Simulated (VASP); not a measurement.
A run of VASP 6.6.1 is set up as follows.

Contents of INCAR:

```
PREC     = Accurate       # precision mode
ENCUT    = 500            # plane-wave cutoff, eV
EDIFF    = 1E-7           # SCF threshold, eV
ISMEAR   = 0              # smearing method
SIGMA    = 0.01           # smearing width, eV
LREAL    = False          # projectors in reciprocal space
LASPH    = True           # aspherical terms in the spheres
NELM     = 120            # most SCF steps
ALGO     = Normal         # electronic algorithm
ISIF     = 3              # what is computed and relaxed
LWAVE    = False          # write WAVECAR
LCHARG   = False          # write CHGCAR
GGA      = PE             # functional
IBRION   = 2              # ionic algorithm
NSW      = 100            # ionic steps
EDIFFG   = -0.01          # ionic threshold
GGA_COMPAT= False        
NELMIN   = 4
```

Contents of KPOINTS:

```
Automatic mesh
0
Gamma
  12 12 12
```

Contents of POSCAR:

```
B3Rh
1.0
    3.1927798743      0.0000000000      0.0000000000
    0.0000000000      3.1927798743      0.0000000000
    0.0000000000      0.0000000000      3.1927798743
B Rh
3 1
Direct
    0.5000000000      0.5000000000      0.0000000000
    0.0000000000      0.5000000000      0.5000000000
    0.5000000000      0.0000000000      0.5000000000
    0.0000000000      0.0000000000      0.0000000000
```

Potentials or basis: VASP PAW PBE potentials, release 64 (B, Rh_pv).

Launch:

```sh
$ cat potpaw_PBE.64/B/POTCAR potpaw_PBE.64/Rh_pv/POTCAR > POTCAR
$ mpirun -np 1 vasp_std > vasp.out
```

**Question.** Estimate the band gap on the k mesh.

**Answer.** Zero (bands 12 and 13 overlap by 0.30 eV).

Final structure:
```
B Rh
1.0
     3.19278    0.00000    0.00000
     0.00000    3.19278    0.00000
     0.00000    0.00000    3.19278
B Rh
3 1
Direct
  0.50000 0.50000 0.00000
  0.00000 0.50000 0.50000
  0.50000 0.00000 0.50000
  0.00000 0.00000 0.00000
```

Caveat: the relaxation stopped at its first step, so nothing moved.

The PBE cell relaxation behind this (4 atoms in its input) took 27 s on one MPI rank of Intel Xeon (Emerald Rapids). The host was shared, so the time is rough.
